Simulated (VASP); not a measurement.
B2N, 3 atoms in the cell. It takes space group P4/mmm (No. 123, tetragonal). Conventional cell: a = 2.356 Å, b = 2.356 Å, c = 5.414 Å, α = 90.00°, β = 90.00°, γ = 90.00°. Within 2.4 Å of B (site symmetry 4mm) lie 5 B at 1.73 to 2.36 Å and 1 N at 1.84 Å. Within 2.4 Å of N (site symmetry 4/mmm) lie 2 B at 1.84 Å and 4 N at 2.36 Å. The cell was generated, and may not be a known phase.

| Item | Value |
| --- | --- |
| Program | VASP 6.6.1 |
| Task | relaxation of cell and atoms |
| Functional | PBE |
| Potentials or basis | VASP PAW PBE potentials, release 64 (B, N) |
| Cutoff | 600 eV |
| k mesh | 8 × 8 × 4 |
| Occupations | gaussian, width 0.2 eV |
| Spin | no spin polarisation |
| Dipole correction | no |
| Further INCAR settings | ALGO = Normal; EDIFF = 1e-07; IBRION = 2; EDIFFG = -0.08; NSW = 36; ISIF = 3 |

Potentials or basis: VASP PAW PBE potentials, release 64 (B, N).

Launch:

```sh
$ cat potpaw_PBE.64/B/POTCAR potpaw_PBE.64/N/POTCAR > POTCAR
$ mpirun -np 1 vasp_std > vasp.out
```

Hardware: 1 thread of Intel(R) Xeon(R) Processor (Emerald Rapids), on a shared host.

Task: Estimate the wall time of this run.

Result: Wall time 2.2 min on 1 thread of Intel(R) Xeon(R) Processor (Emerald Rapids) (shared host), peak memory 0.16 GiB. Counts: scf iterations 146, k points 45, ion steps 16.
